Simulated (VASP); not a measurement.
# Pd in VASP: single point with LDA

Aim: the single point of Pd with LDA.

All numbers are computed with VASP 6.6.1; they aren't measurements. Logs are shortened: lines on timing, memory, paths and dates and some standing lists are left out, and cuts for length are marked.

### 1 The cell of the first run

The cell holds a slab with vacuum, 12 atoms: a = 5.501 Å, b = 5.501 Å, c = 16.492 Å, α = 90.00°, β = 90.00°, γ = 60.00°.

### 2 Single point, LDA

Contents of INCAR:

```
SYSTEM = Pd
PREC = Accurate
ENCUT = 520
EDIFF = 1E-6
ISMEAR = -1
SIGMA = 0.1
LREAL = .False.
LASPH = .True.
NELM = 80
ALGO = Normal
ISIF = 2
LWAVE = .False.
LCHARG = .False.
NBANDS = 72
```

Contents of KPOINTS:

```
regular mesh
0
Gamma
  3 3 1
  0 0 0
```

Contents of POSCAR:

```
Pd
1.0
    5.5012910000      0.0000000000      0.0000000000
    2.7506450000      4.7642580000      0.0000000000
    0.0000000000      0.0000000000     16.4917850000
Pd
12
Direct
    0.1666670592      0.1666576411      0.0606362501
    0.6666769660      0.1666576411      0.0606362501
    0.1666555179      0.6666725438      0.0606362501
    0.6666654247      0.6666725438      0.0606362501
   -0.1741994930      0.3927159276      0.1984018104
    0.3614470396      0.3712855181      0.1891851003
   -0.1450184785      0.8867697761      0.1898460355
    0.3668244235      0.8240947489      0.1960188057
    0.0351631199      0.0546989689      0.3235489670
    0.4966766324      0.0580363196      0.3298612006
    0.0240218713      0.5683571293      0.3251740185
    0.5086522514      0.5473465123      0.3356822806
```

Potentials or basis: VASP PAW LDA potentials, release 64 (Pd).

Started as:

```console
cat potpaw_LDA.64/Pd/POTCAR > POTCAR
mpirun -np 1 vasp_std > vasp.out
```

OUTCAR:

```text
SYSTEM = Pd
   PREC = Accurate
   ENCUT = 520
   EDIFF = 1E-6
   ISMEAR = -1
   LREAL = .False.
   LASPH = .True.
   NELM = 80
   ISIF = 2

 ion  position               nearest neighbor table
   1  0.167  0.167  0.061-   2 2.75   3 2.75   4 2.75   4 2.75   3 2.75   2 2.75   8 2.77   5 2.81
                             6 2.85
   2  0.667  0.167  0.061-   7 2.53   6 2.59   3 2.75   1 2.75   4 2.75   4 2.75   1 2.75   3 2.75
                             5 2.93
   3  0.167  0.667  0.061-   6 2.56   7 2.62   2 2.75   4 2.75   1 2.75   1 2.75   4 2.75   2 2.75
                             8 2.81
   4  0.667  0.667  0.061-   5 2.62   8 2.65   3 2.75   2 2.75   1 2.75   1 2.75   2 2.75   3 2.75
                             7 2.89
   5  0.826  0.393  0.198-   8 2.45   6 2.62   4 2.62   9 2.63   7 2.71  12 2.72  11 2.75   7 2.81
                             1 2.81   6 2.89   2 2.93   8 3.06
   6  0.361  0.371  0.189-   8 2.51   3 2.56   2 2.59   5 2.62   7 2.69  10 2.76  11 2.76   7 2.81
                             1 2.85  12 2.87   5 2.89   8 3.00
   7  0.855  0.887  0.190-   2 2.53   3 2.62   8 2.66   6 2.69  11 2.70   5 2.71   9 2.76   5 2.81
                             6 2.81  10 2.87   8 2.88   4 2.89
   8  0.367  0.824  0.196-   5 2.45   6 2.51   4 2.65  12 2.65   9 2.65   7 2.66   1 2.77   3 2.81
                            10 2.82   7 2.88   6 3.00   5 3.06
   9  0.035  0.055  0.324-  10 2.55   5 2.63   8 2.65  11 2.71  12 2.71   7 2.76  11 2.80  12 2.82
                            10 2.96
  10  0.497  0.058  0.330-   9 2.55  11 2.71  12 2.73   6 2.76  12 2.78  11 2.80   8 2.82   7 2.87
                             9 2.96
  11  0.024  0.568  0.325-  12 2.62   7 2.70   9 2.71  10 2.71   5 2.75   6 2.76   9 2.80  10 2.80
                            12 2.90
  12  0.509  0.547  0.336-  11 2.62   8 2.65   9 2.71   5 2.72  10 2.73  10 2.78   9 2.82   6 2.87
                            11 2.90

  LATTYP: Found a hexagonal cell.
 ALAT       =     5.5012909582
 C/A-ratio  =     2.9978027204

  Lattice vectors:

 A1 = (  -2.7506450000,  -4.7642580000,   0.0000000000)
 A2 = (   5.5012910000,   0.0000000000,   0.0000000000)
 A3 = (   0.0000000000,   0.0000000000,  16.4917850000)

Analysis of symmetry for initial positions (statically):
=====================================================================
 Subroutine PRICEL returns:
 Original cell was already a primitive cell.

 Routine SETGRP: Setting up the symmetry group for a
 hexagonal supercell.

 Subroutine GETGRP returns: Found  1 space group operations
 (whereof  1 operations were pure point group operations)
 out of a pool of 24 trial point group operations.

The static configuration has the point symmetry C_1 .

Analysis of symmetry for dynamics (positions and initial velocities):
=====================================================================
 Subroutine PRICEL returns:
 Original cell was already a primitive cell.

 Routine SETGRP: Setting up the symmetry group for a
 hexagonal supercell.

 Subroutine GETGRP returns: Found  1 space group operations
 (whereof  1 operations were pure point group operations)
 out of a pool of 24 trial point group operations.

The dynamic configuration has the point symmetry C_1 .

 Subroutine INISYM returns: Found  1 space group operations
 (whereof  1 operations are pure point group operations),
 and found     1 'primitive' translations

----------------------------------------------------------------------------------------

                                     Primitive cell

  volume of cell :     432.2426

  direct lattice vectors                    reciprocal lattice vectors
     5.501291000  0.000000000  0.000000000     0.181775514 -0.104948118  0.000000000
     2.750645000  4.764258000  0.000000000     0.000000000  0.209896273  0.000000000
     0.000000000  0.000000000 16.491785000     0.000000000  0.000000000  0.060636250

  length of vectors
     5.501291000  5.501290958 16.491785000     0.209896272  0.209896273  0.060636250

  position of ions in fractional coordinates (direct lattice)
     0.166667059  0.166657641  0.060636250
     0.666676966  0.166657641  0.060636250
     0.166655518  0.666672544  0.060636250
     0.666665425  0.666672544  0.060636250
     0.825800507  0.392715928  0.198401810
     0.361447040  0.371285518  0.189185100
     0.854981522  0.886769776  0.189846035
     0.366824423  0.824094749  0.196018806
     0.035163120  0.054698969  0.323548967
     0.496676632  0.058036320  0.329861201
     0.024021871  0.568357129  0.325174019
[... 28 lines left out ...]
     0.060591838 -0.034982706  0.000000000     0.333333333  0.000000000  0.000000000
     0.000000000  0.069965424  0.000000000     0.000000000  0.333333333  0.000000000
     0.000000000  0.000000000  0.060636250     0.000000000  0.000000000  1.000000000

  Length of vectors
     0.069965424  0.069965424  0.060636250

  Shift w.r.t. Gamma in fractional coordinates (k-lattice)
     0.000000000  0.000000000  0.000000000

 Subroutine IBZKPT returns following result:
 ===========================================

 Found      5 irreducible k-points:

 Following reciprocal coordinates:
            Coordinates               Weight
  0.000000  0.000000  0.000000      1.000000
  0.333333  0.000000  0.000000      2.000000
  0.333333  0.333333  0.000000      2.000000
  0.000000  0.333333  0.000000      2.000000
 -0.333333  0.333333  0.000000      2.000000
   k-points           NKPTS =      5   k-points in BZ     NKDIM =      5   number of bands    NBANDS=     72
   number of dos      NEDOS =    301   number of ions     NIONS =     12
   total plane-waves  NPLWV = 222264
   dimension x,y,z NGX =    42 NGY =   42 NGZ =  126
   dimension x,y,z NGXF=    84 NGYF=   84 NGZF=  252
   ions per type =              12
   NGX,Y,Z   is equivalent  to a cutoff of  12.69, 12.69, 12.70 a.u.
   NGXF,Y,Z  is equivalent  to a cutoff of  25.38, 25.38, 25.40 a.u.
 SYSTEM =  Pd
   PREC   = accura    normal or accurate (medium, high low for compatibility)
   ISTART =      0    job   : 0-new  1-cont  2-samecut
   ICHARG =      2    charge: 1-file 2-atom 10-const
   ISPIN  =      1    spin polarized calculation?
   LNONCOLLINEAR =      F non collinear calculations
   LSORBIT =      F    spin-orbit coupling
   LASPH  =      T    aspherical Exc in radial PAW
   ENCUT  =  520.0 eV  38.22 Ry    6.18 a.u.  10.23 10.23 30.66*2*pi/ulx,y,z
   NELM   =     80;   NELMIN=  2; NELMDL= -5     # of ELM steps
   EDIFF  = 0.1E-05   stopping-criterion for ELM
   LREAL  =      F    real-space projection
   EDIFFG = 0.1E-04   stopping-criterion for IOM
   NSW    =      0    number of steps for IOM
   IBRION =     -1    ionic relax: 0-MD 1-quasi-New 2-CG
   NFREE  =      0    steps in history (QN), initial steepest desc. (CG)
   ISIF   =      2    stress and relaxation
   ISYM   =      2    0-nonsym 1-usesym 2-fastsym
   POTIM  = 0.5000    time-step for ionic-motion
   TEBEG  =    0.0;   TEEND  =   0.0 temperature during run
   PSTRESS=    0.0 pullay stress
   NELECT =     120.0000    total number of electrons
   NUPDOWN=      -1.0000    fix difference up-down
   EMIN   =  10.00;   EMAX   =-10.00  energy-range for DOS
   EFERMI =   0.00;   METHOD = LEGACY
   ISMEAR =    -1;   SIGMA  =   0.10  broadening in eV -4-tet -1-fermi 0-gaus
   EFERMI_NEDOS =   21; number of points for ismear=-14 and -15
   IALGO  =     38    algorithm
   IMIX   =      4    mixing-type and parameters
     AMIX     =   0.40;   BMIX     =  1.00
     AMIX_MAG =   1.60;   BMIX_MAG =  1.00
  volume/ion in A,a.u.               =      36.02       243.08
  Fermi-wavevector in a.u.,A,eV,Ry     =   1.067971  2.018172 15.518284  1.140562
  Thomas-Fermi vector in A             =   2.203604
   LORBIT       =      0    0 simple, 1 ext, 2 COOP (PROOUT), +10 PAW based schemes
   GGA     = CA    functional components
   LHFCALC =     F    Hartree Fock is set to
   AEXX    =    0.0000 exact exchange contribution
   IVDW    =     0    specifies the selected vdW correction
   LEPSILON=     F    determine dielectric tensor
   LRPA    =     F    only Hartree local field effects (RPA)
 non-spin polarized calculation
  energy-cutoff  :      520.00
  volume of cell :      432.24
 maximum number of plane-waves:     11682
 NGX is ok and might be reduce to    42

 number of electron     119.9999988 magnetization

 Free energy of the ion-electron system (eV)
  ---------------------------------------------------
  ext. energy  EPLUGINS =         0.00000000
  ---------------------------------------------------
  free energy    TOTEN  =       -71.16375939 eV

  energy without entropy =      -70.39635635  energy(sigma->0) =      -70.78005787

 E-fermi :   0.6772     XC(G=0):  -6.5770

 val. band max:        0.6761021547   @ k =   0.0000   0.0000   0.0000
 cond. band min:       0.6824300488   @ k =   0.3333   0.3333   0.0000
 fundamental gap:      0.0063278941
 Fermi energy:         0.6771673795

 k-point     1 :       0.0000    0.0000    0.0000
  band No.  band energies     occupation
      1      -5.8840      2.00000
      2      -4.6504      2.00000
      3      -4.5468      2.00000
      4      -4.4879      2.00000
      5      -4.4520      2.00000
      6      -4.4263      2.00000
[... 364 lines left out ...]
     71       6.2311      0.00000
     72       6.3544      0.00000

------------------------ aborting loop because EDIFF is reached ----------------------------------------

  FORCE on cell =-STRESS in cart. coord.  units (eV):
  Direction    XX          YY          ZZ          XY          YZ          ZX
  --------------------------------------------------------------------------------------
  -------------------------------------------------------------------------------------
  Total      -12.1585785    -10.3060489     -1.4651053     -1.6809543     -1.5506676     -0.2392099
  in kB      -45.0677452    -38.2010435     -5.4306506     -6.2307300     -5.7478012     -0.8866702
  external PRESSURE =     -29.5664798 kB  Pullay stress =       0.0000000 kB

 VOLUME and BASIS-vectors are now :
 -----------------------------------------------------------------------------
  energy-cutoff  :      520.00
  volume of cell :      432.24
      direct lattice vectors                 reciprocal lattice vectors
     5.501291000  0.000000000  0.000000000     0.181775514 -0.104948118  0.000000000
     2.750645000  4.764258000  0.000000000     0.000000000  0.209896273  0.000000000
     0.000000000  0.000000000 16.491785000     0.000000000  0.000000000  0.060636250

 POSITION                                       TOTAL-FORCE (eV/Angst)
 -----------------------------------------------------------------------------------
      1.37530      0.79400      1.00000        -0.029363      0.033425      0.630667
      4.12600      0.79400      1.00000         0.200947      0.159267     -0.610875
      2.75060      3.17620      1.00000         0.034754      0.230660     -0.516609
      5.50130      3.17620      1.00000         0.180616      0.119076     -0.053081
      5.62319      1.87100      3.27200         1.551897     -1.353454     -0.197028
      3.00970      1.76890      3.12000        -1.555773     -1.113759      1.047201
      7.14269      4.22480      3.13090        -0.691104     -0.572340      0.938249
      4.28480      3.92620      3.23270         0.258248      2.702221     -0.174508
      0.34390      0.26060      5.33590        -0.949535      0.218238      0.223363
      2.89200      0.27650      5.44000         1.047668     -0.159898     -0.709512
      1.69550      2.70780      5.36270        -0.654595     -0.179869     -0.277197
      4.30380      2.60770      5.53600         0.606238     -0.083565     -0.300670
 -----------------------------------------------------------------------------------
    total drift:                               -0.000592      0.000219     -0.001047

  FREE ENERGIE OF THE ION-ELECTRON SYSTEM (eV)
  ---------------------------------------------------
  free  energy   TOTEN  =       -71.1637593859 eV

  energy  without entropy=      -70.3963563488  energy(sigma->0) =      -70.78005787
```

Wall time 6.1 min (1 thread of Intel Xeon Platinum 8488C (Sapphire Rapids), shared host); peak memory 0.42 GiB.

What came out:

```
Free energy            : -71.1638 eV
Largest force          : 2.720 eV/Å
Band gap on the k mesh : zero (bands 60 and 61 overlap by 0.46 eV)
```

Forces on the atoms (eV/Å):
```
Pd  -0.029  0.033  0.631
Pd   0.201  0.159 -0.611
Pd   0.035  0.231 -0.517
Pd   0.181  0.119 -0.053
Pd   1.552 -1.353 -0.197
Pd  -1.556 -1.114  1.047
Pd  -0.691 -0.572  0.938
Pd   0.258  2.702 -0.175
Pd  -0.950  0.218  0.223
Pd   1.048 -0.160 -0.710
Pd  -0.655 -0.180 -0.277
Pd   0.606 -0.084 -0.301
```

Caveat: the k points lie up to 0.44 Å⁻¹ apart; there is no dipole correction, which matters where the two faces differ.
